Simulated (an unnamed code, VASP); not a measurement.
## One calculation of GaP, two programs

```
Ga P
1.0
     3.45666    0.00000    0.00000
     0.00000    3.45666    0.00000
     0.00000    0.00000    2.80256
Ga P
1 1
Direct
  0.00000 0.00000 0.00000
  0.50000 0.50000 0.50000
```

Alike in both runs: task single point; functional B3LYP; k mesh 4 × 4 × 5; occupations fermi-dirac, width 0.05 eV; no spin polarisation.

```csv
,VASP,unnamed code
version,VASP 6.6.1,unnamed code
potentials or method,"VASP PAW PBE potentials, release 64 (Ga_d, P)",unnamed-code PAW
plane-wave cutoff (eV),520,420
valence electrons in the cell,18,18
```

```csv
,VASP,unnamed code,unnamed code less VASP
gap on the k mesh at the Fermi level (eV),none,none,-
pressure (GPa),6.1,6.3,+0.12
"traceless stress, the component that is largest in VASP (GPa)",11.86,11.72,-0.141
```

VASP's potentials were made for PBE, not for B3LYP. A gap of «none» marks a metal or a gap that the smearing closes.

The k mesh is coarse, so the values compare programs but aren't converged.

How long it took:

- unnamed code: 19 s of wall time on 1 NVIDIA H100 GPU, with 2 threads of an AMD EPYC 7R13 (Zen 3).

Each time is that of a single run on a host shared with other jobs, which can slow it. A time includes anything else that the run computed. The unnamed code was a development build. These times show the scale of the cost.
